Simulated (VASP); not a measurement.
A run of VASP 6.6.1:

File INCAR:

```
SYSTEM = BaTiO3
PREC = Accurate ; ENCUT = 1340
EDIFF = 1E-6 ; ISMEAR = 0
SIGMA = 0.05 ; LREAL = .FALSE.
LASPH = .TRUE. ; NELM = 120
ALGO = Normal ; ISIF = 2
LWAVE = .FALSE. ; LCHARG = .FALSE.
GGA = PE ; NBANDS = 28
GGA_COMPAT = .FALSE.
```

KPOINTS

```
Automatic mesh
0
G
  8 8 8
  0 0 0
```

Contents of POSCAR:

```
BaTiO3
1.0
    4.0192501416      0.0000000000      0.0000000000
    0.0000000000      4.0192501416      0.0000000000
    0.0000000000      0.0000000000      3.8383838852
Ba Ti O
1 1 3
Direct
    0.5000000000      0.5000000000      0.5000000000
    0.0000000000      0.0000000000      0.0000000000
    0.5000000000      0.0000000000      0.0000000000
    0.0000000000      0.5000000000      0.0000000000
    0.0000000000      0.0000000000      0.5000000000
```

Potentials or basis: VASP PAW PBE potentials, release 64 (Ba_sv, Ti_sv, O_h).

Command:

```bash
$ cat potpaw_PBE.64/Ba_sv/POTCAR potpaw_PBE.64/Ti_sv/POTCAR potpaw_PBE.64/O_h/POTCAR > POTCAR
$ mpirun -np 1 vasp_std > vasp.out
```

Hardware: 1 thread of AMD EPYC 9R14 (Zen 4), with other jobs on the host.

Q: Estimate the wall time of this run.

A: Run time: 7.9 min on 1 thread of AMD EPYC 9R14 (Zen 4) (shared host), peak memory 0.67 GiB. Counts: scf iterations 17, k points 75.
